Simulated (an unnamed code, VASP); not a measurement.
## Two plane-wave programs on SnO2

File INCAR:

```
PREC = Accurate ; ENCUT = 600
EDIFF = 1E-6 ; ISMEAR = 0
SIGMA = 0.02 ; LREAL = False
LASPH = True ; NELM = 60
ALGO = Normal ; ISIF = 3
LWAVE = False ; LCHARG = False
GGA = PE ; IVDW = 12
IBRION = 2 ; NSW = 80
EDIFFG = -0.01
```

Contents of KPOINTS:

```
Automatic mesh
0
Gamma
  12 12 10
```

The input POSCAR:

```
SnO2
1.0
    2.8036787683     -1.6187388436     -0.0061313399
    2.8036787683      1.6187388436     -0.0061313399
   -1.8600234419      0.0000000000      4.2984620210
Sn O
1 2
Direct
    0.0000000000      0.0000000000      0.0000000000
    0.7436102582      0.7436102582      0.2307888794
    0.2563897418      0.2563897418      0.7692111206
```

Input for the unnamed code:

```yaml
crystal:
  lattice:
    - [2.8036787683, -1.6187388436, -0.0061313399]
    - [2.8036787683, 1.6187388436, -0.0061313399]
    - [-1.8600234419, 0.0, 4.298462021]
  atoms:
    - { symbol: Sn, position: [0.0, 0.0, 0.0] }
    - { symbol: O, position: [0.7436102582, 0.7436102582, 0.2307888794] }
    - { symbol: O, position: [0.2563897418, 0.2563897418, 0.7692111206] }
basis:
  ecutwfc: 420
kpoints:
  mp_grid: { grid: [12, 12, 10] }
hamiltonian:
  xc: pbe
  dispersion: d3bj
scf:
  occupations: { method: gaussian, width: 0.02 }
output:
  forces: true
  stress: true
  eigenvalues: true
relax:
  adjacent_minimum: "off"
  f_tol: 0.01
  max_steps: 60
  cell: { stress_tol: 0.1 }
```

Alike in both runs: task relaxation of cell and atoms; functional PBE; dispersion D3(BJ); k mesh 12 × 12 × 10; occupations gaussian, width 0.02 eV; no spin polarisation.

|  | VASP | unnamed code |
| --- | --- | --- |
| version | VASP 6.6.1 | unnamed code |
| potentials or method | VASP PAW PBE potentials, release 64 (Sn_d, O) | scalar-relativistic, plane waves, PAW |
| plane-wave cutoff (eV) | 600 | 420 |
| valence electrons in the cell | 26 | 26 |

|  | VASP | unnamed code | unnamed code less VASP |
| --- | --- | --- | --- |
| gap on the k mesh at the Fermi level, each at its own relaxed structure (eV) | 1.45 | 1.57 | +0.128 |
| relaxed volume (Å³/atom) | 12.88 | 12.99 | +0.111 |
| relaxed length of the cell vector where the two differ most in proportion (Å) | 4.632 | 4.684 | +0.0514 |

Run times:

- unnamed code: 38 s of wall time on 1 thread (processor not recorded), started by `dft run input.yaml --threads 1 --pin off --max-ram 1331MiB --backend cpu --events-out ev --progress --plain --runs-dir out`.

Each run was timed once on a shared host, so it is rough. The unnamed code's time covers its whole relaxation, of 2 steps. The unnamed code was a development build. These times show the scale of the cost.
